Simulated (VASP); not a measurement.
# Au (P6_3/mmc) in VASP: further runs, part 2 of 3

VASP 6.6.1. The steps go on from the part before.

## Step 4: Relaxation of cell and atoms, PBEsol, target pressure 45 GPa, at which the enthalpy is minimised

This run uses another cell than the first one, of 16.89 Å³/atom.

File INCAR:

```
PREC = Accurate ; ENCUT = 500
EDIFF = 1E-7 ; ISMEAR = -1
SIGMA = 0.1 ; LREAL = False
LASPH = True ; NELM = 120
ALGO = Normal ; ISIF = 3
LWAVE = False ; LCHARG = False
GGA = PS ; IBRION = 2
NSW = 80 ; EDIFFG = -0.02
PSTRESS = 450.0 ; GGA_COMPAT = False
NELMIN = 4
```

File KPOINTS:

```
Automatic mesh
0
Gamma
  10 10 5
```

File POSCAR:

```
Au
1.0
    2.8800000000      0.0000000000      0.0000000000
   -1.4400000000      2.4941531629      0.0000000000
    0.0000000000      0.0000000000      4.7030400000
Au
2
Direct
    0.3333333333      0.6666666667      0.2500000000
    0.6666666667      0.3333333333      0.7500000000
```

Potentials or basis: VASP PAW PBE potentials, release 64 (Au).

Run with:

```sh
$ cat potpaw_PBE.64/Au/POTCAR > POTCAR
$ mpirun -np 1 vasp_std > vasp.out
```

OUTCAR:

```text
PREC = Accurate
   ENCUT = 500
   EDIFF = 1E-7
   ISMEAR = -1
   LREAL = False
   LASPH = True
   NELM = 120
   ISIF = 3
   GGA = PS
   IBRION = 2
   NSW = 80
   EDIFFG = -0.02
   PSTRESS = 450.0
   NELMIN = 4

 ion  position               nearest neighbor table
   1  0.333  0.667  0.250-   2 2.88   2 2.88   2 2.88   2 2.88   2 2.88   2 2.88
   2  0.667  0.333  0.750-   1 2.88   1 2.88   1 2.88   1 2.88   1 2.88   1 2.88

  LATTYP: Found a hexagonal cell.
 ALAT       =     2.8800000000
 C/A-ratio  =     1.6330000000

  Lattice vectors:

 A1 = (   2.8800000000,   0.0000000000,   0.0000000000)
 A2 = (  -1.4400000000,   2.4941531629,   0.0000000000)
 A3 = (   0.0000000000,   0.0000000000,   4.7030400000)

Analysis of symmetry for initial positions (statically):
=====================================================================
 Subroutine PRICEL returns:
 Original cell was already a primitive cell.

 Routine SETGRP: Setting up the symmetry group for a
 hexagonal supercell.

 Subroutine GETGRP returns: Found 24 space group operations
 (whereof 12 operations were pure point group operations)
 out of a pool of 24 trial point group operations.

The static configuration has the point symmetry D_3d.
 The point group associated with its full space group is D_6h.

Analysis of symmetry for dynamics (positions and initial velocities):
=====================================================================
 Subroutine PRICEL returns:
 Original cell was already a primitive cell.

 Routine SETGRP: Setting up the symmetry group for a
 hexagonal supercell.

 Subroutine GETGRP returns: Found 24 space group operations
 (whereof 12 operations were pure point group operations)
 out of a pool of 24 trial point group operations.

The dynamic configuration has the point symmetry D_3d.
 The point group associated with its full space group is D_6h.

 Subroutine INISYM returns: Found 24 space group operations
 (whereof 12 operations are pure point group operations),
 and found     1 'primitive' translations

----------------------------------------------------------------------------------------

                                     Primitive cell

  volume of cell :      33.7827

  direct lattice vectors                    reciprocal lattice vectors
     2.880000000  0.000000000  0.000000000     0.347222222  0.200468843  0.000000000
    -1.440000000  2.494153163  0.000000000     0.000000000  0.400937687  0.000000000
     0.000000000  0.000000000  4.703040000     0.000000000  0.000000000  0.212628428

  length of vectors
     2.880000000  2.880000000  4.703040000     0.400937687  0.400937687  0.212628428

  position of ions in fractional coordinates (direct lattice)
     0.333333333  0.666666667  0.250000000
     0.666666667  0.333333333  0.750000000

  ion indices of the primitive-cell ions
   primitive index   ion index
                 1           1
                 2           2

----------------------------------------------------------------------------------------

 KPOINTS: Automatic mesh

Automatic generation of k-mesh.
 Grid dimensions read from file:
 generate k-points for:   10   10    5

 Generating k-lattice:

  Cartesian coordinates                     Fractional coordinates (reciprocal lattice)
     0.034722222  0.020046884  0.000000000     0.100000000  0.000000000  0.000000000
     0.000000000  0.040093769  0.000000000     0.000000000  0.100000000  0.000000000
     0.000000000  0.000000000  0.042525686     0.000000000  0.000000000  0.200000000

  Length of vectors
     0.040093769  0.040093769  0.042525686

  Shift w.r.t. Gamma in fractional coordinates (k-lattice)
     0.000000000  0.000000000  0.000000000

 Subroutine IBZKPT returns following result:
 ===========================================

 Found     42 irreducible k-points:

 Following reciprocal coordinates:
            Coordinates               Weight
  0.000000  0.000000  0.000000      1.000000
  0.100000  0.000000  0.000000      6.000000
  0.200000  0.000000  0.000000      6.000000
  0.300000  0.000000  0.000000      6.000000
  0.400000  0.000000  0.000000      6.000000
  0.500000  0.000000  0.000000      3.000000
[... 16 lines left out ...]
  0.300000  0.100000  0.200000     24.000000
  0.400000  0.100000  0.200000     24.000000
 [... further k-points ...]
   k-points           NKPTS =     42   k-points in BZ     NKDIM =     42   number of bands    NBANDS=     15
   number of dos      NEDOS =    301   number of ions     NIONS =      2
   total plane-waves  NPLWV =  20736
   dimension x,y,z NGX =    24 NGY =   24 NGZ =   36
   dimension x,y,z NGXF=    48 NGYF=   48 NGZF=   72
   ions per type =               2
   NGX,Y,Z   is equivalent  to a cutoff of  13.85, 13.85, 12.73 a.u.
   NGXF,Y,Z  is equivalent  to a cutoff of  27.71, 27.71, 25.45 a.u.
 SYSTEM =  unknown system
   PREC   = accura    normal or accurate (medium, high low for compatibility)
   ISTART =      0    job   : 0-new  1-cont  2-samecut
   ICHARG =      2    charge: 1-file 2-atom 10-const
   ISPIN  =      1    spin polarized calculation?
   LNONCOLLINEAR =      F non collinear calculations
   LSORBIT =      F    spin-orbit coupling
   LASPH  =      T    aspherical Exc in radial PAW
   ENCUT  =  500.0 eV  36.75 Ry    6.06 a.u.   5.25  5.25  8.57*2*pi/ulx,y,z
   NELM   =    120;   NELMIN=  4; NELMDL= -5     # of ELM steps
   EDIFF  = 0.1E-06   stopping-criterion for ELM
   LREAL  =      F    real-space projection
   EDIFFG = -.2E-01   stopping-criterion for IOM
   NSW    =     80    number of steps for IOM
   IBRION =      2    ionic relax: 0-MD 1-quasi-New 2-CG
   NFREE  =      1    steps in history (QN), initial steepest desc. (CG)
   ISIF   =      3    stress and relaxation
   ISYM   =      2    0-nonsym 1-usesym 2-fastsym
   POTIM  = 0.5000    time-step for ionic-motion
   TEBEG  =    0.0;   TEEND  =   0.0 temperature during run
   PSTRESS=  450.0 pullay stress
   NELECT =      22.0000    total number of electrons
   NUPDOWN=      -1.0000    fix difference up-down
   EMIN   =  10.00;   EMAX   =-10.00  energy-range for DOS
   EFERMI =   0.00;   METHOD = LEGACY
   ISMEAR =    -1;   SIGMA  =   0.10  broadening in eV -4-tet -1-fermi 0-gaus
   EFERMI_NEDOS =   21; number of points for ismear=-14 and -15
   IALGO  =     38    algorithm
   IMIX   =      4    mixing-type and parameters
     AMIX     =   0.40;   BMIX     =  1.00
     AMIX_MAG =   1.60;   BMIX_MAG =  1.00
  volume/ion in A,a.u.               =      16.89       113.99
  Fermi-wavevector in a.u.,A,eV,Ry     =   1.419006  2.681533 27.396401  2.013579
  Thomas-Fermi vector in A             =   2.540072
   LORBIT       =      0    0 simple, 1 ext, 2 COOP (PROOUT), +10 PAW based schemes
   GGA     = PS    functional components
   LHFCALC =     F    Hartree Fock is set to
   AEXX    =    0.0000 exact exchange contribution
   IVDW    =     0    specifies the selected vdW correction
   LEPSILON=     F    determine dielectric tensor
   LRPA    =     F    only Hartree local field effects (RPA)
 conjugate gradient relaxation of ions
 non-spin polarized calculation
  energy-cutoff  :      500.00
  volume of cell :       33.78
 maximum number of plane-waves:       868
 NGX is ok and might be reduce to    24

--------------------------------------- Ionic step        1  -------------------------------------------

 number of electron      22.0000001 magnetization

 Free energy of the ion-electron system (eV)
  ---------------------------------------------------
  ext. energy  EPLUGINS =         0.00000000
  ---------------------------------------------------
  free energy    TOTEN  =        -7.79919280 eV

  energy without entropy =       -7.76098170  energy(sigma->0) =       -7.78008725

 E-fermi :   9.3728     XC(G=0): -12.9373

 val. band max:        9.3060970559   @ k =   0.2000   0.2000   0.4000
 cond. band min:       9.4093377674   @ k =   0.5000   0.0000   0.2000
 fundamental gap:      0.1032407116
 Fermi energy:         9.3728411520

 k-point     1 :       0.0000    0.0000    0.0000
  band No.  band energies     occupation
      1      -0.5894      2.00000
      2       2.0053      2.00000
      3       4.6852      2.00000
      4       4.8133      2.00000
      5       4.8133      2.00000
      6       5.1698      2.00000
      7       5.1698      2.00000
      8       5.6954      2.00000
      9       5.6954      2.00000
     10       7.2391      2.00000
     11       7.2391      2.00000
     12       8.3606      1.99992
     13      12.4904      0.00000
     14      23.8078      0.00000
[... 524 lines left out ...]
  energy  without entropy=       -7.6735174615  energy(sigma->0) =       -7.69339430

  enthalpy is  TOTEN    =         1.2439702707 eV   P V=        8.9572414177

[... ionic steps 4 to 8 ...]

--------------------------------------- Ionic step        9  -------------------------------------------

 number of electron      22.0000001 magnetization

------------------------ aborting loop because EDIFF is reached ----------------------------------------
[... 71 lines left out ...]
--------------------------------------- Ionic step       11  -------------------------------------------

 number of electron      22.0000001 magnetization

 Free energy of the ion-electron system (eV)
  ---------------------------------------------------
  ext. energy  EPLUGINS =         0.00000000
  ---------------------------------------------------
  free energy    TOTEN  =        -7.20288555 eV

  energy without entropy =       -7.16580938  energy(sigma->0) =       -7.18434747

 E-fermi :  12.3182     XC(G=0): -13.8784

 val. band max:       12.2718720571   @ k =   0.4000   0.1000   0.2000
 cond. band min:      12.3377111260   @ k =   0.3000   0.2000   0.0000
 fundamental gap:      0.0658390689
 Fermi energy:        12.3182405602

 k-point     1 :       0.0000    0.0000    0.0000
  band No.  band energies     occupation
      1       0.4795      2.00000
      2       3.1579      2.00000
      3       6.3400      2.00000
      4       6.7023      2.00000
      5       6.7023      2.00000
      6       7.1236      2.00000
      7       7.1236      2.00000
      8       8.1003      2.00000
      9       8.1003      2.00000
     10       9.9075      2.00000
     11       9.9075      2.00000
     12      10.1997      2.00000
     13      15.8345      0.00000
     14      26.5872      0.00000
[... 448 lines left out ...]
  energy  without entropy=       -7.1658093802  energy(sigma->0) =       -7.18434747

  enthalpy is  TOTEN    =         0.9189728281 eV   P V=        8.1218583786

 reached required accuracy - stopping structural energy minimisation
```

CONTCAR:

```text
Au
   1.00000000000000
     2.7065225573224314   -0.0000000000000000    0.0000000000000000
    -1.3532612786612157    2.3439172905581445    0.0000000000000000
     0.0000000000000000   -0.0000000000000000    4.5582647633649360
  Au
     2
Direct
     0.3333333332999970    0.6666666667000030    0.2500000000000000
     0.6666666667000030    0.3333333332999970    0.7500000000000000

  0.00000000E+00  0.00000000E+00  0.00000000E+00
  0.00000000E+00  0.00000000E+00  0.00000000E+00
```

Run time: 1.8 min. Hardware: 1 thread of Intel Xeon (Emerald Rapids), shared host; peak memory 0.18 GiB.

Results:

```yaml
Free_energy: -7.2029 eV
Relaxed_volume: 14.46 Å³/atom
Relaxed_cell: a = 2.707 Å, b = 2.707 Å, c = 4.558 Å, α = 90.00°, β = 90.00°, γ = 120.00°
Space_group_after_relaxing_to_0.1_Å: P6_3/mmc (No. 194)
Energy_change_on_relaxing_the_run_minimises_the_enthalpy: +298.2 meV/atom
Ionic_steps: 11
Pressure_after_relaxing: 45.0 GPa
Band_gap_on_the_k_mesh: zero (bands 11 and 12 overlap by 5.79 eV)
```

Step by step:
```csv
step,energy change (eV),largest force (eV/Å),pressure (GPa),volume (Å³)
1,0.0000,0.0000,1.59,33.78
2,26.6850,0.0000,1018.65,15.98
3,0.0859,0.0000,13.78,31.89
4,0.2223,0.0000,24.02,30.72
5,0.6601,0.0000,47.95,28.73
6,0.5953,0.0000,44.78,28.95
7,0.6212,0.0000,46.05,28.86
8,0.6219,0.0000,46.20,28.83
9,0.6264,0.0000,46.47,28.81
10,0.4844,0.0000,39.29,29.34
11,0.5963,0.0000,44.98,28.92
```

Final structure:
```
CELL_PARAMETERS angstrom
2.70652 0.00000 0.00000
-1.35326 2.34392 0.00000
0.00000 0.00000 4.55826
ATOMIC_POSITIONS crystal
Au 0.33333 0.66667 0.25000
Au 0.66667 0.33333 0.75000
```

Caveat: the cell is relaxed towards a set pressure, so the run minimises the enthalpy, not the energy; the PAW data sets were made with another functional, which shifts forces and pressure a little; spin-orbit coupling is left out, which moves the levels of the heavy elements.

(Part 2 of 3 ends here.)

The gap in the log of VASP goes by the Fermi energy; the results here count the filled bands.